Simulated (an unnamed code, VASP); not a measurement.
WAu: VASP beside the unnamed code

```xyz
2
Lattice="0.0000 2.6796 2.6796 2.6796 0.0000 2.6796 2.6796 2.6796 0.0000" Properties=species:S:1:pos:R:3 pbc="T T T"
W     0.0000    0.0000    0.0000
Au    2.6796    2.6796    2.6796
```

Alike in both runs: functional PBE; k mesh 6 × 6 × 6; occupations gaussian, width 0.1 eV; no spin polarisation.

The unnamed code relaxed the structure, and its values are those at the end. VASP's run is a single point on that final structure, the one shown.

|  | VASP | unnamed code |
| --- | --- | --- |
| version | VASP 6.6.1 | unnamed code |
| potentials or method | VASP PAW PBE potentials, release 64 (W_sv, Au) | scalar-relativistic, plane waves, PAW |
| plane-wave cutoff (eV) | 520 | 420 |
| valence electrons in the cell | 25 | 33 |

The unnamed code gave:

| Property | Result |
| --- | --- |
| gap on the k mesh at the Fermi level (eV) | none |
| pressure (GPa) | 0.1 |

Q: Which values does VASP return?

A: gap on the k mesh at the Fermi level (eV): none; pressure (GPa): 0.0.

A gap of «none» marks a metal or a gap that the smearing closes. VASP's potentials hold 25 valence electrons a cell and the unnamed code's 33, so a difference there can come from the potentials and not from the codes.

Neither program's run includes spin-orbit coupling.

How long it took:

- unnamed code: 4.6 s of wall time on 1 thread of an Arm Neoverse V2, started by `dft run input.yaml --threads 1 --pin off --max-ram 2560MiB --backend cpu --events-out ev --progress --plain --runs-dir out`.

Each run was timed once on a shared host, so it is rough. The unnamed code's time covers its whole relaxation, of 5 steps. The unnamed code was a development build. These times show the scale of the cost.
